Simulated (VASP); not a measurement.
Set up this calculation in VASP 6.6.1, as the native input.

| Item | Value |
| --- | --- |
| Task | single point |
| Functional | PBE |
| Potentials or basis | VASP PAW PBE potentials, release 64 (Si) |
| Cutoff | 520 eV |
| k mesh | 28 × 28 × 28 |
| Occupations | gaussian, width 0.1 eV |
| Spin | no spin polarisation |
| Dipole correction | no |
| Further INCAR settings | ALGO = Normal; EDIFF = 1e-07; NBANDS = 8 |

The structure of Si lies in POSCAR:

```
Si
1.0
   -1.3282011189      1.6520011416      1.6525658311
    1.3282011189     -1.6520011416      1.6525658311
    1.3282011189      1.6520011416     -1.6525658311
Si
1
Direct
    0.0000000000      0.0000000000      0.0000000000
```

The cell was generated, and may not be a known phase.

The input as run:

INCAR

```
PREC = Accurate
ENCUT = 520
EDIFF = 1E-7
ISMEAR = 0
SIGMA = 0.1
LREAL = False
LASPH = True
NELM = 80
ALGO = Normal
ISIF = 2
LWAVE = False
LCHARG = False
GGA = PE
NBANDS = 8
```

KPOINTS

```
Automatic mesh
0
Gamma
  28 28 28
```

Potentials or basis: VASP PAW PBE potentials, release 64 (Si).

Launch:

```bash
$ cat potpaw_PBE.64/Si/POTCAR > POTCAR
$ mpirun -np 1 vasp_std > vasp.out
```

It gave:

| Quantity | Value |
| --- | --- |
| Pressure | 0.0 GPa |
| Band gap on the k mesh | zero (bands 2 and 3 overlap by 13.03 eV) |

Wall time 120 s on 1 thread of Intel(R) Xeon(R) Platinum 8559C (Emerald Rapids), with other jobs on the host, peak memory 0.38 GiB.
